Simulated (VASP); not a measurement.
# OsI (Pm-3m) in VASP: notebook

Runs on OsI. Level: PBE. Tasks: single point.

All numbers are computed with VASP 6.6.1; they aren't measurements. Logs are shortened: lines on timing, memory, paths and dates and some standing lists are left out, and cuts for length are marked.

## Step 1: The cell of the first run

Symmetry: Pm-3m, No. 221, cubic system. Conventional cell: a = 3.399 Å, b = 3.399 Å, c = 3.399 Å, α = 90.00°, β = 90.00°, γ = 90.00°. Within 3.9 Å of Os (site symmetry m-3m) lie 8 I at 2.94 Å and 6 Os at 3.40 Å. I (site symmetry m-3m) has 8 Os at 2.94 Å and 6 I at 3.40 Å within 3.9 Å.

The cell was generated, and may not be a known phase.

## Step 2: Single point, PBE, collinear spin

The input, INCAR:

```
SYSTEM = OsI
PREC = Accurate
ENCUT = 600
EDIFF = 1E-6
ISMEAR = 0
SIGMA = 0.1
LREAL = .FALSE.
LASPH = .TRUE.
NELM = 200
ALGO = Normal
ISIF = 2
LWAVE = .FALSE.
LCHARG = .FALSE.
ISPIN = 2
MAGMOM = 1 0
LORBIT = 11
LMAXMIX = 4
GGA = PE
NBANDS = 18
GGA_COMPAT = .FALSE.
```

The input, KPOINTS:

```
Automatic mesh
0
G
  4 4 4
  0 0 0
```

The input, POSCAR:

```
OsI
1.0
    3.3992694357      0.0000000000      0.0000000000
    0.0000000000      3.3992694357      0.0000000000
    0.0000000000      0.0000000000      3.3992694357
Os I
1 1
Direct
    0.5000000000      0.5000000000      0.5000000000
    0.0000000000      0.0000000000      0.0000000000
```

Potentials or basis: VASP PAW PBE potentials, release 64 (Os, I).

On the command line:

```console
> cat potpaw_PBE.64/Os/POTCAR potpaw_PBE.64/I/POTCAR > POTCAR
> mpirun -np 1 vasp_std > vasp.out
```

OUTCAR:

```text
SYSTEM = OsI
   PREC = Accurate
   ENCUT = 600
   EDIFF = 1E-6
   ISMEAR = 0
   LREAL = .FALSE.
   LASPH = .TRUE.
   NELM = 200
   ISIF = 2
   ISPIN = 2
   LORBIT = 11
   GGA = PE

 ion  position               nearest neighbor table
   1  0.500  0.500  0.500-   2 2.94   2 2.94   2 2.94   2 2.94   2 2.94   2 2.94   2 2.94   2 2.94

   2  0.000  0.000  0.000-   1 2.94   1 2.94   1 2.94   1 2.94   1 2.94   1 2.94   1 2.94   1 2.94

  LATTYP: Found a simple cubic cell.
 ALAT       =     3.3992694357

  Lattice vectors:

 A1 = (   3.3992694357,   0.0000000000,   0.0000000000)
 A2 = (   0.0000000000,   3.3992694357,   0.0000000000)
 A3 = (   0.0000000000,   0.0000000000,   3.3992694357)

Analysis of symmetry for initial positions (statically):
=====================================================================
 Subroutine PRICEL returns:
 Original cell was already a primitive cell.

 Routine SETGRP: Setting up the symmetry group for a
 simple cubic supercell.

 Subroutine GETGRP returns: Found 48 space group operations
 (whereof 48 operations were pure point group operations)
 out of a pool of 48 trial point group operations.

The static configuration has the point symmetry O_h .

Analysis of symmetry for dynamics (positions and initial velocities):
=====================================================================
 Subroutine PRICEL returns:
 Original cell was already a primitive cell.

 Routine SETGRP: Setting up the symmetry group for a
 simple cubic supercell.

 Subroutine GETGRP returns: Found 48 space group operations
 (whereof 48 operations were pure point group operations)
 out of a pool of 48 trial point group operations.

The dynamic configuration has the point symmetry O_h .

Analysis of structural, dynamic, and magnetic symmetry:
=====================================================================
 Subroutine PRICEL returns:
 Original cell was already a primitive cell.

 Routine SETGRP: Setting up the symmetry group for a
 simple cubic supercell.

 Subroutine GETGRP returns: Found 48 space group operations
 (whereof 48 operations were pure point group operations)
 out of a pool of 48 trial point group operations.

The overall configuration has the point symmetry O_h .

 Subroutine INISYM returns: Found 48 space group operations
 (whereof 48 operations are pure point group operations),
 and found     1 'primitive' translations

----------------------------------------------------------------------------------------

                                     Primitive cell

  volume of cell :      39.2787

  direct lattice vectors                    reciprocal lattice vectors
     3.399269436  0.000000000  0.000000000     0.294180858  0.000000000  0.000000000
     0.000000000  3.399269436  0.000000000     0.000000000  0.294180858  0.000000000
     0.000000000  0.000000000  3.399269436     0.000000000  0.000000000  0.294180858

  length of vectors
     3.399269436  3.399269436  3.399269436     0.294180858  0.294180858  0.294180858

  position of ions in fractional coordinates (direct lattice)
     0.500000000  0.500000000  0.500000000
     0.000000000  0.000000000  0.000000000

  ion indices of the primitive-cell ions
   primitive index   ion index
                 1           1
                 2           2

----------------------------------------------------------------------------------------

 KPOINTS: Automatic mesh

Automatic generation of k-mesh.
 Grid dimensions read from file:
 generate k-points for:    4    4    4

 Generating k-lattice:

  Cartesian coordinates                     Fractional coordinates (reciprocal lattice)
     0.073545215  0.000000000  0.000000000     0.250000000  0.000000000  0.000000000
     0.000000000  0.073545215  0.000000000     0.000000000  0.250000000  0.000000000
     0.000000000  0.000000000  0.073545215     0.000000000  0.000000000  0.250000000

  Length of vectors
     0.073545215  0.073545215  0.073545215

  Shift w.r.t. Gamma in fractional coordinates (k-lattice)
     0.000000000  0.000000000  0.000000000

 Subroutine IBZKPT returns following result:
 ===========================================

 Found     10 irreducible k-points:

 Following reciprocal coordinates:
            Coordinates               Weight
  0.000000  0.000000  0.000000      1.000000
  0.250000  0.000000  0.000000      6.000000
  0.500000  0.000000  0.000000      3.000000
  0.250000  0.250000  0.000000     12.000000
  0.500000  0.250000  0.000000     12.000000
  0.500000  0.500000  0.000000      3.000000
  0.250000  0.250000  0.250000      8.000000
  0.500000  0.250000  0.250000     12.000000
  0.500000  0.500000  0.250000      6.000000
  0.500000  0.500000  0.500000      1.000000
   k-points           NKPTS =     10   k-points in BZ     NKDIM =     10   number of bands    NBANDS=     18
   number of dos      NEDOS =    301   number of ions     NIONS =      2
   total plane-waves  NPLWV =  21952
   dimension x,y,z NGX =    28 NGY =   28 NGZ =   28
   dimension x,y,z NGXF=    56 NGYF=   56 NGZF=   56
   ions per type =               1   1
   NGX,Y,Z   is equivalent  to a cutoff of  13.69, 13.69, 13.69 a.u.
   NGXF,Y,Z  is equivalent  to a cutoff of  27.39, 27.39, 27.39 a.u.
 SYSTEM =  OsI
   PREC   = accura    normal or accurate (medium, high low for compatibility)
   ISTART =      0    job   : 0-new  1-cont  2-samecut
   ICHARG =      2    charge: 1-file 2-atom 10-const
   ISPIN  =      2    spin polarized calculation?
   LNONCOLLINEAR =      F non collinear calculations
   LSORBIT =      F    spin-orbit coupling
   LASPH  =      T    aspherical Exc in radial PAW
   ENCUT  =  600.0 eV  44.10 Ry    6.64 a.u.   6.79  6.79  6.79*2*pi/ulx,y,z
   NELM   =    200;   NELMIN=  2; NELMDL= -5     # of ELM steps
   EDIFF  = 0.1E-05   stopping-criterion for ELM
   LREAL  =      F    real-space projection
[... 7 lines left out ...]
   TEBEG  =    0.0;   TEEND  =   0.0 temperature during run
   PSTRESS=    0.0 pullay stress
   NELECT =      15.0000    total number of electrons
   NUPDOWN=      -1.0000    fix difference up-down
   EMIN   =  10.00;   EMAX   =-10.00  energy-range for DOS
   EFERMI =   0.00;   METHOD = LEGACY
   ISMEAR =     0;   SIGMA  =   0.10  broadening in eV -4-tet -1-fermi 0-gaus
   EFERMI_NEDOS =   21; number of points for ismear=-14 and -15
   IALGO  =     38    algorithm
   IMIX   =      4    mixing-type and parameters
     AMIX     =   0.40;   BMIX     =  1.00
     AMIX_MAG =   1.60;   BMIX_MAG =  1.00
  volume/ion in A,a.u.               =      19.64       132.53
  Fermi-wavevector in a.u.,A,eV,Ry     =   1.187735  2.244494 19.193945  1.410715
  Thomas-Fermi vector in A             =   2.323880
   LORBIT       =     11    0 simple, 1 ext, 2 COOP (PROOUT), +10 PAW based schemes
   GGA     = PE    functional components
   LHFCALC =     F    Hartree Fock is set to
   AEXX    =    0.0000 exact exchange contribution
   IVDW    =     0    specifies the selected vdW correction
   LEPSILON=     F    determine dielectric tensor
   LRPA    =     F    only Hartree local field effects (RPA)
 spin polarized calculation
 Gauss-broadening in eV      SIGMA  =   0.10
  energy-cutoff  :      600.00
  volume of cell :       39.28
 maximum number of plane-waves:      1357
 NGX is ok and might be reduce to    28

 number of electron      15.0000000 magnetization       0.5899799

 Free energy of the ion-electron system (eV)
  ---------------------------------------------------
  ext. energy  EPLUGINS =         0.00000000
  ---------------------------------------------------
  free energy    TOTEN  =        -9.13829967 eV

  energy without entropy =       -9.13392091  energy(sigma->0) =       -9.13611029

 E-fermi :  10.4559     XC(G=0): -12.0004

 val. band max:       10.2463200732   @ k =   0.5000   0.5000   0.5000
 cond. band min:      10.5510016551   @ k =   0.5000   0.2500   0.0000
 fundamental gap:      0.3046815819
 Fermi energy:        10.4558861508

 spin component 1

 k-point     1 :       0.0000    0.0000    0.0000
  band No.  band energies     occupation
      1      -6.7220      1.00000
      2       6.2659      1.00000
      3       6.2659      1.00000
      4       6.9971      1.00000
      5       6.9971      1.00000
      6       6.9971      1.00000
[... 10 lines left out ...]
     17      23.4005      0.00000
     18      23.4005      0.00000
[... 169 lines left out ...]
 k-point    10 :       0.5000    0.5000    0.5000
  band No.  band energies     occupation
      1      -3.3614      1.00000
      2       2.4593      1.00000
      3       2.4593      1.00000
      4       2.4593      1.00000
      5      10.2463      0.99848
      6      10.2463      0.99848
[... 10 lines left out ...]
     17      27.9871      0.00000
     18      27.9871      0.00000
 Fermi energy:        10.4558861508

 spin component 2

 k-point     1 :       0.0000    0.0000    0.0000
  band No.  band energies     occupation
      1      -6.7295      1.00000
      2       6.6978      1.00000
      3       6.6978      1.00000
      4       6.9788      1.00000
      5       6.9788      1.00000
      6       6.9788      1.00000
[... 10 lines left out ...]
     17      23.4749      0.00000
     18      23.4749      0.00000
[... 169 lines left out ...]
 k-point    10 :       0.5000    0.5000    0.5000
  band No.  band energies     occupation
      1      -3.3776      1.00000
      2       2.4926      1.00000
      3       2.4926      1.00000
      4       2.4926      1.00000
      5      10.9342      0.00000
      6      10.9342      0.00000
[... 10 lines left out ...]
     17      27.9576      0.00000
     18      27.9576      0.00000

------------------------ aborting loop because EDIFF is reached ----------------------------------------

  FORCE on cell =-STRESS in cart. coord.  units (eV):
  Direction    XX          YY          ZZ          XY          YZ          ZX
  --------------------------------------------------------------------------------------
  -------------------------------------------------------------------------------------
  Total       -0.0148884     -0.0148884     -0.0148884      0.0000000      0.0000000     -0.0000000
  in kB       -0.6072978     -0.6072978     -0.6072978      0.0000000      0.0000000     -0.0000000
  external PRESSURE =      -0.6072978 kB  Pullay stress =       0.0000000 kB

 VOLUME and BASIS-vectors are now :
 -----------------------------------------------------------------------------
  energy-cutoff  :      600.00
  volume of cell :       39.28
      direct lattice vectors                 reciprocal lattice vectors
     3.399269436  0.000000000  0.000000000     0.294180858  0.000000000  0.000000000
     0.000000000  3.399269436  0.000000000     0.000000000  0.294180858  0.000000000
     0.000000000  0.000000000  3.399269436     0.000000000  0.000000000  0.294180858

 POSITION                                       TOTAL-FORCE (eV/Angst)
 -----------------------------------------------------------------------------------
      1.69963      1.69963      1.69963         0.000000      0.000000      0.000000
      0.00000      0.00000      0.00000         0.000000      0.000000      0.000000
 -----------------------------------------------------------------------------------
    total drift:                                0.000000      0.000000      0.000000

  FREE ENERGIE OF THE ION-ELECTRON SYSTEM (eV)
  ---------------------------------------------------
  free  energy   TOTEN  =        -9.1382996673 eV

  energy  without entropy=       -9.1339209076  energy(sigma->0) =       -9.13611029

 total charge

# of ion       s       p       d       tot
------------------------------------------
    1        0.438   0.324   6.120   6.882
    2        1.592   2.419   0.184   4.195
--------------------------------------------------
tot          2.029   2.744   6.304  11.077

 magnetization (x)

# of ion       s       p       d       tot
------------------------------------------
    1        0.003  -0.003   0.624   0.625
    2       -0.001  -0.005  -0.007  -0.013
--------------------------------------------------
tot          0.002  -0.007   0.617   0.612
```

It took 18 s on 1 thread of Intel Xeon (Emerald Rapids), shared host; peak memory 0.18 GiB.

Results:

```yaml
Free_energy: -9.1383 eV
Pressure: -0.1 GPa
Net_moment: 0.59 μB per cell
Site_moments: Os +0.62; I -0.01 μB
Valence_electrons_inside_the_program's_atomic_spheres: Os 6.88; I 4.20
```

Caveat: the k points lie up to 0.46 Å⁻¹ apart; spin-orbit coupling is left out, which moves the levels of the heavy elements.

## Step 3: Single point, PBE, collinear spin

This run uses another cell than the first one, of 19.49 Å³/atom.

The input, INCAR:

```
SYSTEM = OsI
PREC = Accurate ; ENCUT = 600
EDIFF = 1E-6 ; ISMEAR = 0
SIGMA = 0.1 ; LREAL = .False.
LASPH = .True. ; NELM = 200
ALGO = Normal ; ISIF = 2
LWAVE = .False. ; LCHARG = .False.
ISPIN = 2 ; MAGMOM = 0.66 0
LORBIT = 11 ; LMAXMIX = 4
GGA = PE ; NBANDS = 18
GGA_COMPAT = .False.
```

The input, KPOINTS:

```
regular mesh
0
Gamma
  6 6 6
  0 0 0
```

The input, POSCAR:

```
OsI
1.0
    3.3908632475      0.0000000000      0.0000000000
    0.0000000000      3.3908632475      0.0000000000
    0.0000000000      0.0000000000      3.3908632475
Os I
1 1
Direct
    0.5000000000      0.5000000000      0.5000000000
    0.0000000000      0.0000000000      0.0000000000
```

Potentials or basis: VASP PAW PBE potentials, release 64 (Os, I).

On the command line:

```console
> cat potpaw_PBE.64/Os/POTCAR potpaw_PBE.64/I/POTCAR > POTCAR
> mpirun -np 1 vasp_std > vasp.out
```

It took 32 s on 1 thread of Intel Xeon 8481C, shared host; peak memory 0.19 GiB.

It converged, with:

- Free energy: -9.1334 eV
- Pressure: -0.1 GPa
- Net moment: 0.82 μB per cell
- Site moments: Os +0.76; I +0.05 μB
- Valence electrons inside the program's atomic spheres: Os 6.88; I 4.21

Levels at points of the mesh, in eV from the Fermi level:
Spin up:
```csv
k point,band 5,band 6,band 7,band 8,band 9,band 10,band 11,band 12
"(0.00, 0.00, 0.00)",-3.18,-3.18,-1.11,-1.11,-1.11,-0.30,6.83,6.83
"(0.50, 0.00, 0.00)",-3.41,-0.98,-0.27,2.03,2.03,3.70,4.20,5.10
"(0.50, 0.50, 0.00)",-2.18,-2.18,-1.51,-1.20,-0.07,0.83,7.62,7.62
"(0.50, 0.50, 0.50)",0.00,0.00,0.74,0.74,0.74,2.08,2.08,2.08
```
Spin down:
| k point | band 3 | band 4 | band 5 | band 6 | band 7 | band 8 | band 9 | band 10 | band 11 | band 12 |
| --- | --- | --- | --- | --- | --- | --- | --- | --- | --- | --- |
| (0.00, 0.00, 0.00) | -3.52 | -3.13 | -3.13 | -3.13 | -0.74 | -0.74 | -0.74 | -0.08 | 7.03 | 7.03 |
| (0.50, 0.00, 0.00) | -4.36 | -4.36 | -2.86 | -0.60 | 0.42 | 2.29 | 2.29 | 3.79 | 4.20 | 5.33 |
| (0.50, 0.50, 0.00) | -7.18 | -4.08 | -1.86 | -1.86 | -1.46 | -0.87 | 0.66 | 1.36 | 7.74 | 7.74 |
| (0.50, 0.50, 0.50) | -7.68 | -7.68 | 0.74 | 0.74 | 0.83 | 0.83 | 0.83 | 2.41 | 2.41 | 2.41 |

Caveat: spin-orbit coupling is left out, which moves the levels of the heavy elements.
